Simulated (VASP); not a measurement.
# Si16O (a cell with a defect) in VASP: further runs, part 2 of 2

VASP 6.6.1.

## (3) Single point, PBE, collinear spin, zero start

INCAR

```
SYSTEM = Si16O
PREC = Accurate
ENCUT = 520
EDIFF = 1E-6
ISMEAR = -1
SIGMA = 0.02
LREAL = Auto
LASPH = .True.
NELM = 150
ALGO = Normal
ISIF = 2
LWAVE = .False.
LCHARG = .False.
ISPIN = 2
MAGMOM = 0 0 0 0 0 0 0 0 0 0 0 0 0 0 0 0 0
LORBIT = 11
GGA = PE
NBANDS = 53
```

KPOINTS

```
regular mesh
0
Gamma
  2 2 2
  0 0 0
```

POSCAR

```
Si16O
1.0
    0.0000000000      5.4300000000      5.4300000000
    5.4300000000      0.0000000000      5.4300000000
    5.4300000000      5.4300000000      0.0000000000
Si O
16 1
Direct
   -0.0015561694     -0.0229742173      0.0155524862
    0.1258931860      0.1509760589      0.1124677716
    0.0015653775      0.0332044199      0.4799815838
    0.0932965009      0.1384530387      0.6441804788
    0.0365561694      0.4994843462     -0.0091712707
    0.1863443831      0.6048710866      0.1168600368
    0.0352670350      0.5286003683      0.4689686924
    0.0773296501      0.6791712707      0.6293738490
    0.4996224678     -0.0046685083     -0.0324401473
    0.6001381215      0.0985359116      0.1374861878
    0.4588121547      0.0138766114      0.5037108656
    0.5971915285      0.1504696133      0.6030478821
    0.5585911602      0.4632320442     -0.0473388582
    0.6409760589      0.6350092081      0.1031307551
    0.4543093923      0.5247697974      0.4763720074
    0.5817587477      0.6475230203      0.6188305709
    0.8152854512      0.6098342541      0.4399263352
```

Potentials or basis: VASP PAW PBE potentials, release 64 (Si, O).

On the command line:

```sh
$ cat potpaw_PBE.64/Si/POTCAR potpaw_PBE.64/O/POTCAR > POTCAR
$ mpirun -np 1 vasp_std > vasp.out
```

OUTCAR:

```text
SYSTEM = Si16O
   PREC = Accurate
   ENCUT = 520
   EDIFF = 1E-6
   ISMEAR = -1
   LREAL = Auto
   LASPH = .True.
   NELM = 150
   ISIF = 2
   ISPIN = 2
   LORBIT = 11
   GGA = PE

 ion  position               nearest neighbor table
   1  0.998  0.977  0.016-   4 2.34   6 2.37  10 2.50   2 2.52
   2  0.126  0.151  0.112-   5 2.19   3 2.30   9 2.37   1 2.52
   3  0.002  0.033  0.480-   8 2.24   4 2.28   2 2.30  12 2.54
   4  0.093  0.138  0.644-   3 2.28  11 2.30   1 2.34   7 2.49
   5  0.037  0.499  0.991-   2 2.19   8 2.33   6 2.40  14 2.48
   6  0.186  0.605  0.117-   7 2.23  13 2.37   1 2.37   5 2.40
   7  0.035  0.529  0.469-  17 1.57   6 2.23   8 2.27   4 2.49  16 2.85
   8  0.077  0.679  0.629-   3 2.24   7 2.27   5 2.33  15 2.39
   9  0.500  0.995  0.968-  14 2.27  12 2.30  10 2.36   2 2.37
  10  0.600  0.099  0.137-  11 2.31  13 2.35   9 2.36   1 2.50
  11  0.459  0.014  0.504-   4 2.30  16 2.30  10 2.31  12 2.35
  12  0.597  0.150  0.603-   9 2.30  15 2.35  11 2.35   3 2.54
  13  0.559  0.463  0.953-  16 2.18  10 2.35   6 2.37  14 2.56
  14  0.641  0.635  0.103-   9 2.27  15 2.38   5 2.48  13 2.56
  15  0.454  0.525  0.476-  12 2.35  14 2.38   8 2.39  16 2.46
  16  0.582  0.648  0.619-  17 1.61  13 2.18  11 2.30  15 2.46   7 2.85
  17  0.815  0.610  0.440-   7 1.57  16 1.61

  LATTYP: Found a face centered cubic cell.
 ALAT       =    10.8600000000

  Lattice vectors:

 A1 = (   0.0000000000,   5.4300000000,   5.4300000000)
 A2 = (   5.4300000000,   0.0000000000,   5.4300000000)
 A3 = (   5.4300000000,   5.4300000000,   0.0000000000)

Analysis of symmetry for initial positions (statically):
=====================================================================
 Subroutine PRICEL returns:
 Original cell was already a primitive cell.

 Routine SETGRP: Setting up the symmetry group for a
 face centered cubic supercell.

 Subroutine GETGRP returns: Found  1 space group operations
 (whereof  1 operations were pure point group operations)
 out of a pool of 48 trial point group operations.

The static configuration has the point symmetry C_1 .

Analysis of symmetry for dynamics (positions and initial velocities):
=====================================================================
 Subroutine PRICEL returns:
 Original cell was already a primitive cell.

 Routine SETGRP: Setting up the symmetry group for a
 face centered cubic supercell.

 Subroutine GETGRP returns: Found  1 space group operations
 (whereof  1 operations were pure point group operations)
 out of a pool of 48 trial point group operations.

The dynamic configuration has the point symmetry C_1 .

Analysis of structural, dynamic, and magnetic symmetry:
=====================================================================
 Subroutine PRICEL returns:
 Original cell was already a primitive cell.

 Routine SETGRP: Setting up the symmetry group for a
 face centered cubic supercell.

 Subroutine GETGRP returns: Found  1 space group operations
 (whereof  1 operations were pure point group operations)
 out of a pool of 48 trial point group operations.

The overall configuration has the point symmetry C_1 .

 Subroutine INISYM returns: Found  1 space group operations
 (whereof  1 operations are pure point group operations),
 and found     1 'primitive' translations

----------------------------------------------------------------------------------------

                                     Primitive cell

  volume of cell :     320.2060

  direct lattice vectors                    reciprocal lattice vectors
     0.000000000  5.430000000  5.430000000    -0.092081031  0.092081031  0.092081031
     5.430000000  0.000000000  5.430000000     0.092081031 -0.092081031  0.092081031
[... 119 lines left out ...]
  volume/ion in A,a.u.               =      18.84       127.11
  Fermi-wavevector in a.u.,A,eV,Ry     =   0.986199  1.863645 13.232857  0.972588
  Thomas-Fermi vector in A             =   2.117562
   LORBIT       =     11    0 simple, 1 ext, 2 COOP (PROOUT), +10 PAW based schemes
   GGA     = PE    functional components
   LHFCALC =     F    Hartree Fock is set to
   AEXX    =    0.0000 exact exchange contribution
   IVDW    =     0    specifies the selected vdW correction
   LEPSILON=     F    determine dielectric tensor
   LRPA    =     F    only Hartree local field effects (RPA)
 spin polarized calculation
  energy-cutoff  :      520.00
  volume of cell :      320.21
 maximum number of plane-waves:      8646
 NGX is ok and might be reduce to    60

 number of electron      69.9999998 magnetization      -0.0000001

 number of electron      69.9999998 magnetization       0.0000000

 Free energy of the ion-electron system (eV)
  ---------------------------------------------------
  ext. energy  EPLUGINS =         0.00000000
  ---------------------------------------------------
  free energy    TOTEN  =       -90.87998001 eV

  energy without entropy =      -90.87988398  energy(sigma->0) =      -90.87993199

 E-fermi :   6.1718     XC(G=0):  -9.5466

 val. band max:        6.0262343026   @ k =   0.5000   0.0000   0.0000
 cond. band min:       6.3064824385   @ k =   0.0000   0.0000   0.0000
 fundamental gap:      0.2802481358
 Fermi energy:         6.1718179022

 spin component 1

 k-point     1 :       0.0000    0.0000    0.0000
  band No.  band energies     occupation
      1     -15.2143      1.00000
      2      -5.8408      1.00000
      3      -4.7620      1.00000
      4      -3.6899      1.00000
      5      -3.6008      1.00000
      6      -3.3609      1.00000
[... 389 lines left out ...]
     46      10.0116      0.00000
     47      10.2522      0.00000
 Fermi energy:         6.1718179022

 spin component 2

 k-point     1 :       0.0000    0.0000    0.0000
  band No.  band energies     occupation
      1     -15.2143      1.00000
      2      -5.8408      1.00000
      3      -4.7620      1.00000
      4      -3.6899      1.00000
      5      -3.6008      1.00000
      6      -3.3609      1.00000
[... 389 lines left out ...]
     46      10.0116      0.00000
     47      10.2522      0.00000
 [bands above 47 left out]

------------------------ aborting loop because EDIFF is reached ----------------------------------------

  FORCE on cell =-STRESS in cart. coord.  units (eV):
  Direction    XX          YY          ZZ          XY          YZ          ZX
  --------------------------------------------------------------------------------------
  -------------------------------------------------------------------------------------
  Total        9.9602422     12.5438273     11.1850753     -2.4084819     -3.0677975     -3.6752474
  in kB       49.8368975     62.7640795     55.9654512    -12.0510389    -15.3499792    -18.3894049
  external PRESSURE =      56.1888094 kB  Pullay stress =       0.0000000 kB

 VOLUME and BASIS-vectors are now :
 -----------------------------------------------------------------------------
  energy-cutoff  :      520.00
  volume of cell :      320.21
      direct lattice vectors                 reciprocal lattice vectors
     0.000000000  5.430000000  5.430000000    -0.092081031  0.092081031  0.092081031
     5.430000000  0.000000000  5.430000000     0.092081031 -0.092081031  0.092081031
     5.430000000  5.430000000  0.000000000     0.092081031  0.092081031 -0.092081031

 POSITION                                       TOTAL-FORCE (eV/Angst)
 -----------------------------------------------------------------------------------
      5.38970      5.50600     10.72680         1.045678     -0.164512      0.222075
      1.43050      1.29430      1.50340        -2.281974      0.267596     -1.693025
      2.78660      2.61480      0.18880         1.317042     -1.481684     -0.525292
      4.24970      4.00450      1.25840         0.941358     -0.027641      1.041891
      8.09240      5.57870      2.91070         2.123746     -1.344215      0.389868
      3.91900      1.64640      4.29630        -1.309658     -0.992071      1.136504
[... 9 lines left out ...]
      6.87630      6.51920      6.67500        -0.259847     -2.400824     -1.298072
      5.70020      6.81580      7.73840        -0.384298     -2.125445     -0.285769
 -----------------------------------------------------------------------------------
    total drift:                                0.002970     -0.006140      0.002961

  FREE ENERGIE OF THE ION-ELECTRON SYSTEM (eV)
  ---------------------------------------------------
  free  energy   TOTEN  =       -90.8799800102 eV

  energy  without entropy=      -90.8798839797  energy(sigma->0) =      -90.87993199

 total charge

# of ion       s       p       d       tot
------------------------------------------
    1        0.747   0.891   0.000   1.638
    2        0.745   0.965   0.000   1.710
    3        0.745   0.964   0.000   1.709
    4        0.747   0.963   0.000   1.711
    5        0.748   0.951   0.000   1.699
    6        0.759   0.954   0.000   1.713
[... 9 lines left out ...]
   16        0.746   0.982   0.000   1.728
   17        1.581   3.683   0.000   5.265
--------------------------------------------------
tot         13.539  18.925   0.000  32.465

 magnetization (x)

# of ion       s       p       d       tot
------------------------------------------
    1        0.000   0.000   0.000   0.000
    2       -0.000  -0.000   0.000  -0.000
    3       -0.000  -0.000   0.000  -0.000
    4        0.000   0.000   0.000   0.000
    5       -0.000   0.000   0.000  -0.000
    6        0.000   0.000   0.000   0.000
[... 9 lines left out ...]
   16        0.000   0.000   0.000   0.000
   17        0.000  -0.000   0.000   0.000
--------------------------------------------------
tot          0.000   0.000   0.000   0.000
```

It took 6.7 min on 1 thread of Intel Xeon Platinum 8559C (Emerald Rapids), shared host; peak memory 0.7 GiB.

What came out:

```yaml
Free_energy: -90.8800 eV
Pressure: 5.6 GPa
Largest_force: 3.690 eV/Å
Band_gap_on_the_k_mesh: 0.28 eV
Net_moment: 0.00 μB per cell
Valence_electrons_inside_the_program's_atomic_spheres: Si 1.64, 1.71, 1.70, 1.73, 1.74, 1.72, 1.67, 1.68 (each value once); O 5.26
```

Forces on the atoms (eV/Å):
```
Si   1.046 -0.165  0.222
Si  -2.282  0.268 -1.693
Si   1.317 -1.482 -0.525
Si   0.941 -0.028  1.042
Si   2.124 -1.344  0.390
Si  -1.310 -0.992  1.137
Si  -0.981  3.540 -0.354
Si  -1.103  0.985 -0.201
Si   1.115  0.027  0.074
Si  -1.141  0.367  1.298
Si   0.465  0.347  0.086
Si  -0.787  0.257  0.941
Si   2.016  1.883 -0.215
Si  -1.524  0.483 -0.977
Si   0.748  0.381  0.358
Si  -0.260 -2.401 -1.298
O   -0.384 -2.125 -0.286
```

Stress tensor (GPa, compression positive):
```
 4.98 -1.21 -1.84
-1.21  6.28 -1.53
-1.84 -1.53  5.60
```

Caveat: the k points lie up to 0.50 Å⁻¹ apart.

## (4) Single point, PBE, collinear spin, zero start

INCAR

```
PREC     = Accurate       # precision mode
ENCUT    = 520            # plane-wave cutoff, eV
EDIFF    = 1E-6           # SCF threshold, eV
ISMEAR   = -1             # smearing method
SIGMA    = 0.02           # smearing width, eV
LREAL    = Auto         
LASPH    = True           # aspherical terms in the spheres
NELM     = 150            # most SCF steps
ALGO     = Normal         # electronic algorithm
ISIF     = 2              # what is computed and relaxed
LWAVE    = False          # write WAVECAR
LCHARG   = True           # write CHGCAR
ISPIN    = 2              # spin polarisation
MAGMOM   = 0 0 0 0 0 0 0 0 0 0 0 0 0 0 0 0 0 # initial moments
LORBIT   = 11             # projections on sites
GGA      = PE             # functional
LELF     = True           # ELF
LVHAR    = True         
NBANDS   = 53             # bands
```

KPOINTS

```
Automatic mesh
0
Gamma
  2 2 2
```

POSCAR

```
Si16O
1.0
    0.0000000000      5.4300000000      5.4300000000
    5.4300000000      0.0000000000      5.4300000000
    5.4300000000      5.4300000000      0.0000000000
Si O
16 1
Direct
    0.0297790055     -0.0244383057     -0.0113075506
    0.1107366483      0.1396685083      0.1214180479
   -0.0292541436      0.0354235727      0.4999539595
    0.0942449355      0.1533793738      0.6443922652
    0.0109484346      0.5109852670      0.0143370166
    0.2171915285      0.6020165746      0.0680570902
    0.0261694291      0.5285267035      0.4399815838
    0.0911418048      0.6521915285      0.6452117864
    0.4896316759      0.0133333333     -0.0053222836
    0.6339318600      0.1147237569      0.1227348066
    0.4792541436      0.0173572744      0.4843554328
    0.6151657459      0.1055524862      0.6303222836
    0.5820257827      0.4703130755     -0.0442725599
    0.6022375691      0.6560865562      0.1333977901
    0.4367403315      0.5065009208      0.4954880295
    0.5689226519      0.6433609576      0.5986279926
    0.7928637201      0.6372099448      0.4111325967
```

Potentials or basis: VASP PAW PBE potentials, release 64 (Si, O).

On the command line:

```sh
$ cat potpaw_PBE.64/Si/POTCAR potpaw_PBE.64/O/POTCAR > POTCAR
$ mpirun -np 1 vasp_std > vasp.out
```

OUTCAR:

```text
PREC = Accurate
   ENCUT = 520
   EDIFF = 1E-6
   ISMEAR = -1
   LREAL = Auto
   LASPH = True
   NELM = 150
   ISIF = 2
   ISPIN = 2
   LORBIT = 11
   GGA = PE

 ion  position               nearest neighbor table
   1  0.030  0.976  0.989-   4 2.20   6 2.38   2 2.39  10 2.48
   2  0.111  0.140  0.121-   5 2.34   9 2.38   3 2.38   1 2.39
   3  0.971  0.035  0.500-  12 2.25   2 2.38   8 2.41   4 2.42
   4  0.094  0.153  0.644-   1 2.20   7 2.41   3 2.42  11 2.43
   5  0.011  0.511  0.014-   6 2.28   8 2.33   2 2.34  14 2.57
   6  0.217  0.602  0.068-   5 2.28  13 2.29   7 2.38   1 2.38
   7  0.026  0.529  0.440-  17 1.63   6 2.38   4 2.41   8 2.53  16 2.88
   8  0.091  0.652  0.645-  15 2.21   5 2.33   3 2.41   7 2.53
   9  0.490  0.013  0.995-  14 2.24  12 2.29  10 2.35   2 2.38
  10  0.634  0.115  0.123-  13 2.28  11 2.28   9 2.35   1 2.48
  11  0.479  0.017  0.484-  10 2.28  12 2.33  16 2.37   4 2.43
  12  0.615  0.106  0.630-   3 2.25   9 2.29  11 2.33  15 2.54
  13  0.582  0.470  0.956-  10 2.28   6 2.29  16 2.41  14 2.51
[... 1068 lines left out ...]
 -----------------------------------------------------------------------------------
    total drift:                                0.000187      0.007328     -0.000051

  FREE ENERGIE OF THE ION-ELECTRON SYSTEM (eV)
  ---------------------------------------------------
  free  energy   TOTEN  =       -90.9731985801 eV

  energy  without entropy=      -90.9718586260  energy(sigma->0) =      -90.97252860

 total charge

# of ion       s       p       d       tot
------------------------------------------
    1        0.746   0.942   0.000   1.688
    2        0.740   0.938   0.000   1.678
    3        0.742   0.944   0.000   1.686
    4        0.750   0.951   0.000   1.700
    5        0.749   0.924   0.000   1.673
    6        0.754   0.961   0.000   1.715
[... 9 lines left out ...]
   16        0.751   0.947   0.000   1.698
   17        1.580   3.652   0.000   5.232
--------------------------------------------------
tot         13.548  18.740   0.000  32.288

 magnetization (x)

# of ion       s       p       d       tot
------------------------------------------
    1       -0.000  -0.000   0.000  -0.000
    2        0.000   0.000   0.000   0.000
    3        0.000  -0.000   0.000   0.000
    4       -0.000  -0.000   0.000  -0.000
    5       -0.000   0.000   0.000   0.000
    6       -0.000  -0.000   0.000  -0.000
[... 9 lines left out ...]
   16        0.000   0.000   0.000   0.000
   17        0.000   0.000   0.000   0.000
--------------------------------------------------
tot         -0.000   0.000   0.000  -0.000
```

It took 6.6 min on 1 thread of Intel Xeon Platinum 8559C (Emerald Rapids), shared host; peak memory 0.71 GiB.

Results:

| Quantity | Value |
| --- | --- |
| Free energy | -90.9732 eV |
| Pressure | 4.4 GPa |
| Largest force | 2.848 eV/Å |
| Band gap on the k mesh | 0.14 eV |
| Net moment | 0.00 μB per cell |
| Valence electrons inside the program's atomic spheres | Si 1.69, 1.68, 1.70, 1.67, 1.72, 1.63, 1.73, 1.66 (each value once); O 5.23 |

Forces on the atoms (eV/Å):
```
Si   1.528  0.532 -1.008
Si  -0.150  0.308 -0.061
Si  -0.670  1.223  0.595
Si  -1.470 -1.778  1.670
Si   0.013 -1.519 -1.209
Si   1.233  0.083 -0.273
Si   0.367  2.239  0.546
Si   0.054 -2.081 -0.858
Si   0.984 -0.352 -0.011
Si  -1.303  0.477  0.435
Si   1.195  0.091 -1.511
Si   0.817 -1.660  0.438
Si   0.668 -0.405  1.358
Si  -2.411  1.026 -0.219
Si  -0.976  1.720  0.185
Si   1.944 -0.131 -1.719
O   -1.821  0.226  1.644
```

Caveat: the k points lie up to 0.50 Å⁻¹ apart.

## (5) Summary

| cell | gap on the mesh (eV) | pressure (GPa) | moment (μB) | largest force (eV/Å) |
| --- | --- | --- | --- | --- |
| as given, atomic positions A | 0.27 | 6.2 | 0.00 | 3.52 |
| as given, atomic positions B | 0.28 | 5.6 | 0.00 | 3.69 |
| as given, atomic positions C | 0.14 | 4.4 | 0.00 | 2.85 |

Alike in all rows: task single point; level PBE; potentials or basis VASP PAW PBE potentials, release 64 (Si, O); spin collinear, zero start; k mesh 2 × 2 × 2; cutoff (eV) 520; smearing fermi-dirac 0.02 eV.

Caveats: all runs use coarse meshes.

Absolute energies hang on the potentials; compare differences alone.
